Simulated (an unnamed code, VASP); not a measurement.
## GaPH2: VASP beside the unnamed code

```
Ga P H
1.0
     3.72300    0.00000    0.00000
    -1.86150    3.22421    0.00000
     0.00000    0.00000   32.00000
Ga P H
1 1 2
Direct
  0.33333 0.66667 0.51156
  0.66667 0.33333 0.48901
  0.33333 0.66667 0.55641
  0.66667 0.33333 0.44804
```

Alike in both runs: task single point; functional PBE; dispersion D3(BJ); k mesh 9 × 9 × 1; occupations gaussian, width 0.02 eV; no spin polarisation.

|  | VASP | unnamed code |
| --- | --- | --- |
| version | VASP 6.6.1 | unnamed code |
| potentials or method | VASP PAW PBE potentials, release 64 (Ga_d, P, H), cutoff 400 eV | scalar-relativistic, plane waves, PAW |
| valence electrons in the cell | 20 | 20 |

VASP gave:

```
gap on the k mesh at the Fermi level (eV) : 2.81
least direct gap on the mesh (eV)         : 2.81
rms of the force components (eV/Å)        : 1.206
```

**Question.** Estimate the unnamed code's values.

**Answer.** gap on the k mesh at the Fermi level (eV): 2.81; least direct gap on the mesh (eV): 2.81; rms of the force components (eV/Å): 1.225.

Atom by atom the forces differ by 0.023 eV/Å (rms over components).

Run times:

- unnamed code: 6.2 s of wall time on 1 thread of an Arm Neoverse V2, started by `dft run input.yaml --threads 1 --pin off --max-ram 3072MiB --backend cpu --events-out ev --progress --plain --runs-dir out`.

Each time is that of a single run on a host shared with other jobs, which can slow it. A run may also have computed things that aren't shown. The unnamed code was a development build. These times show the scale of the cost.
